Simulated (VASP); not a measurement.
Runs of VASP 6.6.1 on CaF2. Symmetry: P4/mmm, No. 123, tetragonal system. Conventional cell: a = 3.750 Å, b = 3.750 Å, c = 3.023 Å, α = 90.00°, β = 90.00°, γ = 90.00°. Ca (site symmetry 4/mmm) has 8 F at 2.41 Å and 2 Ca at 3.02 Å within 3.2 Å. F (site symmetry mmm) has 4 Ca at 2.41 Å and 6 F at 2.65 to 3.02 Å within 3.2 Å. 

```tsv
level	potentials or basis	k mesh	cutoff (eV)	smearing	gap on the mesh (eV)	pressure (GPa)
LDA	VASP PAW LDA potentials, release 64 (Ca_sv, F)	8 × 8 × 8	600	gaussian 0.01 eV	4.88	-8.0
PBEsol	VASP PAW PBE potentials, release 64 (Ca_sv, F)	4 × 4 × 6	600	gaussian 0.01 eV	5.03	-3.7
PBEsol	VASP PAW PBE potentials, release 64 (Ca_sv, F)	8 × 8 × 8	600	fermi-dirac 0.02 eV	5.03	-3.7
r2SCAN	VASP PAW PBE potentials, release 64 (Ca_sv, F)	8 × 8 × 8	660	gaussian 0.01 eV	(a)	-3.1
```

Alike in all rows: task single point; no spin polarisation; cell as given.

Q: Fill in the values left out.

A: (a) 5.81.

Caveats: the cell stands under tension; the PAW data sets were made with another functional, which shifts forces and pressure a little (at least some runs).

A k mesh can miss the band edges.

Wall-clock times with 3 atoms in the input: PBEsol single point (2 runs), 32 to 77 s each; LDA single point, 70 s; r2SCAN single point, 4.4 min. They ran on one MPI rank of Intel Xeon 8259CL. Launch command: `mpirun -np 1 vasp_std > vasp.out`. The times give a sense of scale, and aren't a controlled comparison. The hosts were shared, so the times are rough.
